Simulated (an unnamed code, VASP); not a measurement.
W in VASP and in the unnamed code

```
W
1.0
     3.15043    0.00000    0.00022
     0.00000    3.15043   -0.00022
     1.57532   -1.57532    1.59148
W
1
Direct
  0.00000 0.00000 0.00000
```

Alike in both runs: task single point; functional r2SCAN; k mesh 11 × 11 × 21; occupations gaussian, width 0.1 eV; no spin polarisation.

|  | VASP | unnamed code |
| --- | --- | --- |
| version | VASP 6.6.1 | unnamed code |
| potentials or method | VASP PAW PBE potentials, release 64 (W_sv) | scalar-relativistic, plane waves, PAW |
| plane-wave cutoff (eV) | 550 | 500 |
| valence electrons in the cell | 14 | 14 |

|  | VASP | unnamed code | unnamed code less VASP |
| --- | --- | --- | --- |
| gap on the k mesh at the Fermi level (eV) | none | none | - |
| pressure (GPa) | 3.6 | 2.3 | -1.34 |
| traceless stress, the component that is largest in VASP (GPa) | -2.30 | -2.30 | +0.001 |

VASP's potentials were made for PBE, not for r2SCAN. A gap of «none» marks a metal or a gap that the smearing closes.

Spin-orbit coupling is off throughout.

Cost of the runs:

- unnamed code: 5.4 s of wall time on 4 threads of an AMD EPYC 7R43 (Zen 3), started by `dft run input.yaml --threads 4 --pin off --max-ram 10240MiB --backend cpu --events-out ev --progress --plain --runs-dir out`.

Each time is that of a single run on a shared host, so it is rough. A run may also have computed things that aren't shown. The unnamed code was a development build.
